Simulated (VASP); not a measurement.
# Cu (Fm-3m) in VASP: notebook

The runs below take Cu through single point, relaxation of cell and atoms, with PBE+D3(BJ).

All numbers are computed with VASP 6.6.1; they aren't measurements. Logs are shortened: lines on timing, memory, paths and dates and some standing lists are left out, and cuts for length are marked.

**1. The cell of the first run**

It takes space group Fm-3m (No. 225, cubic). The conventional cell has a = 3.570 Å, b = 3.570 Å, c = 3.570 Å, α = 90.00°, β = 90.00°, γ = 90.00°. Within 3.3 Å of Cu (site symmetry m-3m) lie 12 Cu at 2.52 Å.

**2. Single point, PBE+D3(BJ)**

Contents of INCAR:

```
SYSTEM = Cu
PREC = Accurate
ENCUT = 600
EDIFF = 1E-6
ISMEAR = 0
SIGMA = 0.1
LREAL = .FALSE.
LASPH = .TRUE.
NELM = 120
ALGO = Normal
ISIF = 2
LWAVE = .FALSE.
LCHARG = .FALSE.
GGA = PE
IVDW = 12
NBANDS = 12
GGA_COMPAT = .FALSE.
```

Contents of KPOINTS:

```
regular mesh
0
G
  8 8 8
  0 0 0
```

Contents of POSCAR:

```
Cu
1.0
    0.0000000000      1.7851738100      1.7851738100
    1.7851738100      0.0000000000      1.7851738100
    1.7851738100      1.7851738100      0.0000000000
Cu
1
Direct
    0.0000000000      0.0000000000      0.0000000000
```

Potentials or basis: VASP PAW PBE potentials, release 64 (Cu).

Started as:

```bash
cat potpaw_PBE.64/Cu/POTCAR > POTCAR
mpirun -np 1 vasp_std > vasp.out
```

OUTCAR:

```text
SYSTEM = Cu
   PREC = Accurate
   ENCUT = 600
   EDIFF = 1E-6
   ISMEAR = 0
   LREAL = .FALSE.
   LASPH = .TRUE.
   NELM = 120
   ISIF = 2
   GGA = PE
   IVDW = 12
 IVDW          = 12

 ion  position               nearest neighbor table
   1  0.000  0.000  0.000-

  LATTYP: Found a face centered cubic cell.
 ALAT       =     3.5703476200

  Lattice vectors:

 A1 = (   0.0000000000,   1.7851738100,   1.7851738100)
 A2 = (   1.7851738100,   0.0000000000,   1.7851738100)
 A3 = (   1.7851738100,   1.7851738100,   0.0000000000)

Analysis of symmetry for initial positions (statically):
=====================================================================
 Subroutine PRICEL returns:
 Original cell was already a primitive cell.

 Routine SETGRP: Setting up the symmetry group for a
 face centered cubic supercell.

 Subroutine GETGRP returns: Found 48 space group operations
 (whereof 48 operations were pure point group operations)
 out of a pool of 48 trial point group operations.

The static configuration has the point symmetry O_h .

Analysis of symmetry for dynamics (positions and initial velocities):
=====================================================================
 Subroutine PRICEL returns:
 Original cell was already a primitive cell.

 Routine SETGRP: Setting up the symmetry group for a
 face centered cubic supercell.

 Subroutine GETGRP returns: Found 48 space group operations
 (whereof 48 operations were pure point group operations)
 out of a pool of 48 trial point group operations.

The dynamic configuration has the point symmetry O_h .

 Subroutine INISYM returns: Found 48 space group operations
 (whereof 48 operations are pure point group operations),
 and found     1 'primitive' translations

----------------------------------------------------------------------------------------

                                     Primitive cell

  volume of cell :      11.3781

  direct lattice vectors                    reciprocal lattice vectors
     0.000000000  1.785173810  1.785173810    -0.280084772  0.280084772  0.280084772
     1.785173810  0.000000000  1.785173810     0.280084772 -0.280084772  0.280084772
     1.785173810  1.785173810  0.000000000     0.280084772  0.280084772 -0.280084772

  length of vectors
     2.524617013  2.524617013  2.524617013     0.485121056  0.485121056  0.485121056

  position of ions in fractional coordinates (direct lattice)
     0.000000000  0.000000000  0.000000000

  ion indices of the primitive-cell ions
[... 82 lines left out ...]
   POTIM  = 0.5000    time-step for ionic-motion
   TEBEG  =    0.0;   TEEND  =   0.0 temperature during run
   PSTRESS=    0.0 pullay stress
   NELECT =      11.0000    total number of electrons
   NUPDOWN=      -1.0000    fix difference up-down
   EMIN   =  10.00;   EMAX   =-10.00  energy-range for DOS
   EFERMI =   0.00;   METHOD = LEGACY
   ISMEAR =     0;   SIGMA  =   0.10  broadening in eV -4-tet -1-fermi 0-gaus
   EFERMI_NEDOS =   21; number of points for ismear=-14 and -15
   IALGO  =     38    algorithm
   IMIX   =      4    mixing-type and parameters
     AMIX     =   0.40;   BMIX     =  1.00
     AMIX_MAG =   1.60;   BMIX_MAG =  1.00
  volume/ion in A,a.u.               =      11.38        76.78
  Fermi-wavevector in a.u.,A,eV,Ry     =   1.618758  3.059009 35.652393  2.620377
  Thomas-Fermi vector in A             =   2.712969
   LORBIT       =      0    0 simple, 1 ext, 2 COOP (PROOUT), +10 PAW based schemes
   GGA     = PE    functional components
   LHFCALC =     F    Hartree Fock is set to
   AEXX    =    0.0000 exact exchange contribution
   IVDW    =    12    specifies the selected vdW correction
   LEPSILON=     F    determine dielectric tensor
   LRPA    =     F    only Hartree local field effects (RPA)
 non-spin polarized calculation
 Gauss-broadening in eV      SIGMA  =   0.10
  energy-cutoff  :      600.00
  volume of cell :       11.38
 maximum number of plane-waves:       392
   NGX =  9   NGY =  9   NGZ =  9

 number of electron      11.0000013 magnetization

 Free energy of the ion-electron system (eV)
  ---------------------------------------------------
  ext. energy  EPLUGINS =         0.00000000
  ---------------------------------------------------
  free energy    TOTEN  =        -3.67950176 eV

  energy without entropy =       -3.67624565  energy(sigma->0) =       -3.67787371

 E-fermi :   8.0049     XC(G=0): -12.9425

 val. band max:        7.9316140990   @ k =   0.5000   0.2500   0.1250
 cond. band min:       8.1729159798   @ k =   0.5000   0.1250   0.0000
 fundamental gap:      0.2413018808
 Fermi energy:         8.0048802483

 k-point     1 :       0.0000    0.0000    0.0000
  band No.  band energies     occupation
      1      -1.5811      2.00000
      2       4.9255      2.00000
      3       4.9255      2.00000
      4       4.9255      2.00000
      5       5.7974      2.00000
      6       5.7974      2.00000
      7      30.9493      0.00000
      8      33.8868      0.00000
      9      33.8868      0.00000
     10      33.8868      0.00000
     11      36.4174      0.00000
     12      36.4174      0.00000
[... 331 lines left out ...]
 k-point    24 :      -0.3750    0.2500    0.1250
  band No.  band energies     occupation
      1       3.5697      2.00000
      2       4.2879      2.00000
      3       4.8462      2.00000
      4       5.3949      2.00000
      5       6.3405      2.00000
      6      10.1997      0.00000
      7      12.5030      0.00000
      8      22.5384      0.00000
      9      23.0554      0.00000
     10      32.1520      0.00000
     11      35.9646      0.00000
     12      43.5028      0.00000

 [... further k-points ...]

------------------------ aborting loop because EDIFF is reached ----------------------------------------

 Edisp (eV)   -0.60604

 E8    (eV) :    -0.2599

  FORCE on cell =-STRESS in cart. coord.  units (eV):
  Direction    XX          YY          ZZ          XY          YZ          ZX
  --------------------------------------------------------------------------------------
  -------------------------------------------------------------------------------------
  Total       0.04031     0.04031     0.04031     0.00000     0.00000     0.00000
  in kB       5.67545     5.67545     5.67545     0.00000     0.00000     0.00000
  external pressure =        5.68 kB  Pullay stress =        0.00 kB

 VOLUME and BASIS-vectors are now :
 -----------------------------------------------------------------------------
  energy-cutoff  :      600.00
  volume of cell :       11.38
      direct lattice vectors                 reciprocal lattice vectors
     0.000000000  1.785173810  1.785173810    -0.280084772  0.280084772  0.280084772
     1.785173810  0.000000000  1.785173810     0.280084772 -0.280084772  0.280084772
     1.785173810  1.785173810  0.000000000     0.280084772  0.280084772 -0.280084772

 POSITION                                       TOTAL-FORCE (eV/Angst)
 -----------------------------------------------------------------------------------
      0.00000      0.00000      0.00000        -0.000000     -0.000000      0.000000
 -----------------------------------------------------------------------------------
    total drift:                               -0.000000     -0.000000     -0.000000

  FREE ENERGIE OF THE ION-ELECTRON SYSTEM (eV)
  ---------------------------------------------------
  free  energy   TOTEN  =        -4.2855382008 eV

  energy  without entropy=       -4.2822820860  energy(sigma->0) =       -4.28391014
```

OSZICAR:

```text
N       E                     dE             d eps       ncg     rms          rms(c)
DAV:   1     0.481373952380E+02    0.48137E+02   -0.57833E+03   732   0.172E+03
DAV:   2    -0.304748281350E+01   -0.51185E+02   -0.46667E+02   720   0.219E+02
DAV:   3    -0.458963090680E+01   -0.15421E+01   -0.15353E+01   828   0.444E+01
DAV:   4    -0.459929603011E+01   -0.96651E-02   -0.96642E-02   812   0.311E+00
DAV:   5    -0.459937891800E+01   -0.82888E-04   -0.82886E-04   852   0.293E-01    0.778E+00
DAV:   6    -0.404799230429E+01    0.55139E+00   -0.14017E+01   832   0.729E+01    0.379E+00
DAV:   7    -0.369291292471E+01    0.35508E+00   -0.22093E+00   836   0.286E+01    0.588E-01
DAV:   8    -0.368133585127E+01    0.11577E-01   -0.44523E-03   808   0.111E+00    0.325E-01
DAV:   9    -0.367950393929E+01    0.18319E-02   -0.11192E-02   844   0.186E+00    0.339E-02
DAV:  10    -0.367950271348E+01    0.12258E-05   -0.52839E-05  1040   0.127E-01    0.795E-03
DAV:  11    -0.367950170538E+01    0.10081E-05   -0.81674E-07   596   0.176E-02    0.207E-04
DAV:  12    -0.367950176343E+01   -0.58058E-07   -0.88759E-08   440   0.339E-03
   1 F= -.42855382E+01 E0= -.42839101E+01  d E =-.325611E-02
```

It took 4.5 s on 1 thread of AMD EPYC 7R13 (Zen 3), shared host; peak memory 0.1 GiB.

What came out:

```
Free energy                : -4.2855 eV
Pressure                   : 0.6 GPa
Band gap on the k mesh     : zero (an odd number of electrons rules out a gap without spin polarisation)
Dispersion energy per atom : -0.606 eV
```

Caveat: the k points lie up to 0.38 Å⁻¹ apart, too coarse for converged energies and pressures of a metal.

**3. Single point, PBE+D3(BJ)**

This run uses another cell than the first one, of 24.25 Å³/atom.

Contents of INCAR:

```
  PREC = Accurate
  ENCUT = 600
  EDIFF = 1E-6
  ISMEAR = 0
  SIGMA = 0.1
  LREAL = F
  LASPH = T
  NELM = 120
  ALGO = Normal
  ISIF = 2
  LWAVE = F
  LCHARG = F
  GGA = PE
  IVDW = 12
  NBANDS = 12
  GGA_COMPAT = F
```

Contents of KPOINTS:

```
Automatic mesh
0
Gamma
  6 6 6
```

Contents of POSCAR:

```
Cu
1.0
    0.0000000000      2.2973153324      2.2973153324
    2.2973153324      0.0000000000      2.2973153324
    2.2973153324      2.2973153324      0.0000000000
Cu
1
Direct
    0.0000000000      0.0000000000      0.0000000000
```

Potentials or basis: VASP PAW PBE potentials, release 64 (Cu).

Started as:

```bash
cat potpaw_PBE.64/Cu/POTCAR > POTCAR
mpirun -np 1 vasp_std > vasp.out
```

Run time: 7 s. Hardware: 1 thread of AMD EPYC 7R13 (Zen 3), shared host; peak memory 0.13 GiB.

Results (log left out):

```
Free energy                : -2.7406 eV
Pressure                   : -14.4 GPa
Band gap on the k mesh     : zero (an odd number of electrons rules out a gap without spin polarisation)
Dispersion energy per atom : -0.303 eV
```

Levels at points of the mesh, in eV from the Fermi level:
| k point | band 2 | band 3 | band 4 | band 5 | band 6 | band 7 | band 8 | band 9 | band 10 | band 11 |
| --- | --- | --- | --- | --- | --- | --- | --- | --- | --- | --- |
| (0.00, 0.00, 0.00) | -1.41 | -1.41 | -1.41 | -1.15 | -1.15 | 15.44 | 15.44 | 15.44 | 17.11 | 18.44 |
| (0.50, 0.00, 0.00) | -1.42 | -1.42 | -0.96 | -0.96 | 0.80 | 1.44 | 13.36 | 13.36 | 15.96 | 16.95 |
| (0.50, 0.50, 0.00) | -1.84 | -0.97 | -0.92 | -0.92 | 2.14 | 3.40 | 8.77 | 8.77 | 11.88 | 12.01 |

Caveat: the k points lie up to 0.39 Å⁻¹ apart, too coarse for converged energies and pressures of a metal.

**4. Relaxation of cell and atoms, PBE+D3(BJ)**

This run uses another cell than the first one, of 24.25 Å³/atom.

Contents of INCAR:

```
SYSTEM = Cu
PREC     = Accurate       ! precision mode
ENCUT    = 600            ! plane-wave cutoff, eV
EDIFF    = 1E-7           ! SCF threshold, eV
ISMEAR   = 0              ! smearing method
SIGMA    = 0.1            ! smearing width, eV
LREAL    = .FALSE.        ! projectors in reciprocal space
LASPH    = .TRUE.         ! aspherical terms in the spheres
NELM     = 120            ! most SCF steps
ALGO     = Normal         ! electronic algorithm
ISIF     = 3              ! what is computed and relaxed
LWAVE    = .FALSE.        ! write WAVECAR
LCHARG   = .FALSE.        ! write CHGCAR
GGA      = PE             ! functional
IVDW     = 12             ! dispersion correction
IBRION   = 2              ! ionic algorithm
NSW      = 80             ! ionic steps
EDIFFG   = -0.05          ! ionic threshold
GGA_COMPAT= .FALSE.      
NELMIN   = 4
```

Contents of KPOINTS:

```
regular mesh
0
G
  8 8 8
  0 0 0
```

POSCAR is that of step 3.

Potentials or basis: VASP PAW PBE potentials, release 64 (Cu).

Started as:

```bash
cat potpaw_PBE.64/Cu/POTCAR > POTCAR
mpirun -np 1 vasp_std > vasp.out
```

OUTCAR:

```text
SYSTEM = Cu
   PREC = Accurate
   ENCUT = 600
   EDIFF = 1E-7
   ISMEAR = 0
   LREAL = .FALSE.
   LASPH = .TRUE.
   NELM = 120
   ISIF = 3
   GGA = PE
   IVDW = 12
   IBRION = 2
   NSW = 80
   EDIFFG = -0.05
   NELMIN = 4
 IVDW          = 12

 ion  position               nearest neighbor table
   1  0.000  0.000  0.000-

  LATTYP: Found a face centered cubic cell.
 ALAT       =     4.5946306648

  Lattice vectors:

 A1 = (   0.0000000000,   2.2973153324,   2.2973153324)
 A2 = (   2.2973153324,   0.0000000000,   2.2973153324)
 A3 = (   2.2973153324,   2.2973153324,   0.0000000000)

Analysis of symmetry for initial positions (statically):
=====================================================================
 Subroutine PRICEL returns:
 Original cell was already a primitive cell.

[... 160 lines left out ...]

 number of electron      10.9999997 magnetization

 Free energy of the ion-electron system (eV)
  ---------------------------------------------------
  ext. energy  EPLUGINS =         0.00000000
  ---------------------------------------------------
  free energy    TOTEN  =        -2.44895838 eV

  energy without entropy =       -2.44719100  energy(sigma->0) =       -2.44807469

 E-fermi :   1.2441     XC(G=0):  -9.0718

 val. band max:        1.1409546386   @ k =  -0.3750   0.1250   0.0000
 cond. band min:       1.4567899760   @ k =   0.5000   0.3750   0.1250
 fundamental gap:      0.3158353374
 Fermi energy:         1.2440613047
[... 1193 lines left out ...]
--------------------------------------- Ionic step        9  -------------------------------------------

 number of electron      10.9999999 magnetization

 Free energy of the ion-electron system (eV)
  ---------------------------------------------------
  ext. energy  EPLUGINS =         0.00000000
  ---------------------------------------------------
  free energy    TOTEN  =        -3.68280214 eV

  energy without entropy =       -3.67955200  energy(sigma->0) =       -3.68117707

 E-fermi :   7.9929     XC(G=0): -12.9370

 val. band max:        7.9195730244   @ k =   0.5000   0.2500   0.1250
 cond. band min:       8.1617086098   @ k =   0.5000   0.1250   0.0000
 fundamental gap:      0.2421355854
 Fermi energy:         7.9928787306
[... 320 lines left out ...]
  FREE ENERGIE OF THE ION-ELECTRON SYSTEM (eV)
  ---------------------------------------------------
  free  energy   TOTEN  =        -4.2882734920 eV

  energy  without entropy=       -4.2850233513  energy(sigma->0) =       -4.28664842

 reached required accuracy - stopping structural energy minimisation
```

OSZICAR:

```text
N       E                     dE             d eps       ncg     rms          rms(c)
DAV:   1     0.438942139664E+02    0.43894E+02   -0.56068E+03   522   0.170E+03
DAV:   2    -0.218071252098E+01   -0.46075E+02   -0.44079E+02   522   0.191E+02
DAV:   3    -0.278820240837E+01   -0.60749E+00   -0.60199E+00   608   0.333E+01
[... 104 lines left out ...]
DAV:   3    -0.368446365310E+01    0.23505E-01   -0.17371E-01   539   0.997E+00    0.285E-01
DAV:   4    -0.368282501242E+01    0.16386E-02   -0.14066E-03   648   0.497E-01    0.192E-02
DAV:   5    -0.368280596098E+01    0.19051E-04   -0.15184E-04   568   0.291E-01    0.111E-02
DAV:   6    -0.368280210021E+01    0.38608E-05   -0.62324E-06   580   0.516E-02    0.233E-04
DAV:   7    -0.368280214114E+01   -0.40925E-07   -0.17070E-08   292   0.176E-03
   9 F= -.42882735E+01 E0= -.42866484E+01  d E =-.153672E+01
```

It took 66 s on 1 thread of AMD EPYC 7R13 (Zen 3), shared host; peak memory 0.17 GiB.

Results:

| Item | Value |
| --- | --- |
| Free energy | -4.2883 eV |
| Relaxed volume | 11.39 Å³/atom |
| Relaxed cell | a = 2.525 Å, b = 2.525 Å, c = 2.525 Å, α = 60.00°, β = 60.00°, γ = 60.00° |
| Space group after relaxing (to 0.1 Å) | Fm-3m (No. 225) |
| Pressure after relaxing | 0.4 GPa |
| Band gap on the k mesh | zero (an odd number of electrons rules out a gap without spin polarisation) |
| Dispersion energy per atom | -0.605 eV |

Final structure:
```yaml
crystal:
  lattice:
    - [0.00000, 1.78571, 1.78571]
    - [1.78571, 0.00000, 1.78571]
    - [1.78571, 1.78571, 0.00000]
  atoms:
    - { symbol: Cu, position: [0.00000, 0.00000, 0.00000] }
```

Caveat: the volume moved by over 15 % at a fixed basis, so the end points are rough.

**5. Single point, PBE+D3(BJ)**

This run uses another cell than the first one, of 11.31 Å³/atom.

Contents of INCAR:

```
PREC = Accurate
ENCUT = 600
EDIFF = 1E-6
ISMEAR = 0
SIGMA = 0.1
LREAL = False
LASPH = True
NELM = 120
ALGO = Normal
ISIF = 2
LWAVE = False
LCHARG = False
GGA = PE
IVDW = 12
NBANDS = 12
GGA_COMPAT = False
```

Contents of KPOINTS:

```
regular mesh
0
Gamma
  20 20 20
```

Contents of POSCAR:

```
Cu
1.0
    0.0000000000      1.7816337639      1.7816337639
    1.7816337639      0.0000000000      1.7816337639
    1.7816337639      1.7816337639      0.0000000000
Cu
1
Direct
    0.0000000000      0.0000000000      0.0000000000
```

Started as:

```bash
cat potpaw_PBE.64/Cu/POTCAR > POTCAR
mpirun -np 1 vasp_std > vasp.out
```

It took 28 s on 1 thread of AMD EPYC 7R13 (Zen 3), shared host; peak memory 0.13 GiB.

Results (log left out):

* Free energy: -4.3196 eV
* Pressure: 0.6 GPa
* Band gap on the k mesh: zero (an odd number of electrons rules out a gap without spin polarisation)
* Dispersion energy per atom: -0.610 eV

Levels at points of the mesh, in eV from the Fermi level:
```tsv
k point	band 3	band 4	band 5	band 6	band 7	band 8	band 9	band 10
(0.00, 0.00, 0.00)	-3.14	-3.14	-2.26	-2.26	22.96	25.95	25.95	25.95
(0.50, 0.00, 0.00)	-3.18	-1.65	-1.65	-1.11	4.00	21.43	22.78	22.78
(0.50, 0.50, 0.00)	-1.67	-1.50	-1.50	1.49	7.44	13.44	13.44	18.05
```

**6. Overview**

```tsv
task	cell	k mesh	gap on the mesh (eV)	pressure (GPa)
single point	a = 2.525 Å, angles 60.0°, 1 atom	8 × 8 × 8	none	0.6
single point	a = 3.249 Å, angles 60.0°, 1 atom	6 × 6 × 6	none	-14.4
relaxation of cell and atoms	relaxed from a = 3.249 Å, angles 60.0°, 1 atom	8 × 8 × 8	none	0.4
single point	a = 2.520 Å, angles 60.0°, 1 atom	20 × 20 × 20	none	0.6
```

Alike in all rows: level PBE+D3(BJ); potentials or basis VASP PAW PBE potentials, release 64 (Cu); no spin polarisation; cutoff (eV) 600; smearing gaussian 0.1 eV.

Caveats: some runs use coarse meshes; the volume moved by over 15 % at a fixed basis, so the end points are rough (at least some runs).

Total energies depend on the potentials used, so only differences within one code and one set of settings carry meaning.

The gap in the log of VASP goes by the Fermi energy; the results here count the filled bands.